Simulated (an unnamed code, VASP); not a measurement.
## One calculation of TiSi2, two programs

```
Ti Si
1.0
     4.37464    0.00000    0.00000
    -2.18732    3.78855    0.00000
     0.00000    0.00000    2.56101
Ti Si
1 2
Direct
  0.00000 0.00000 0.00000
  0.33333 0.66667 0.50000
  0.66667 0.33333 0.50000
```

Alike in both runs: task single point; functional PBE-based screened hybrid with a share of 0.15 of exact exchange and HFSCREEN = 0.2; k mesh 4 × 4 × 5; occupations fermi-dirac, width 0.05 eV; no spin polarisation.

|  | VASP | unnamed code |
| --- | --- | --- |
| version | VASP 6.6.1 | unnamed code |
| potentials or method | VASP PAW PBE potentials, release 64 (Ti_sv, Si) | unnamed-code PAW |
| plane-wave cutoff (eV) | 520 | 420 |
| valence electrons in the cell | 20 | 20 |

The unnamed code gave:

| Property | Result |
| --- | --- |
| gap on the k mesh at the Fermi level (eV) | none |
| pressure (GPa) | -1.4 |
| traceless stress, the component that is largest in VASP (GPa) | -6.98 |

Task: What did VASP give for the same quantities?

Result: gap on the k mesh at the Fermi level (eV): none; pressure (GPa): -1.6; traceless stress, the component that is largest in VASP (GPa): -7.09.

VASP's potentials were made for PBE, not for PBE-based screened hybrid. A gap of «none» marks a metal or a gap that the smearing closes.

The k mesh is coarse, so the values compare programs but aren't converged.

Cost of the runs:

|  | VASP | unnamed code |
| --- | --- | --- |
| wall time | not given | 40 s |
| run on | 1 core | 2 threads |
| processor | AMD EPYC 7R43 (Zen 3) | AMD EPYC 7R13 (Zen 3) |
| GPUs | none | 1 NVIDIA H100 GPU |
| launch command | `mpirun -np 1 vasp_std > vasp.out` | not recorded |

Each run was timed once on a shared host, so it is rough. A run may also have computed things that aren't shown. The unnamed code was a development build. These times show the scale of the cost.
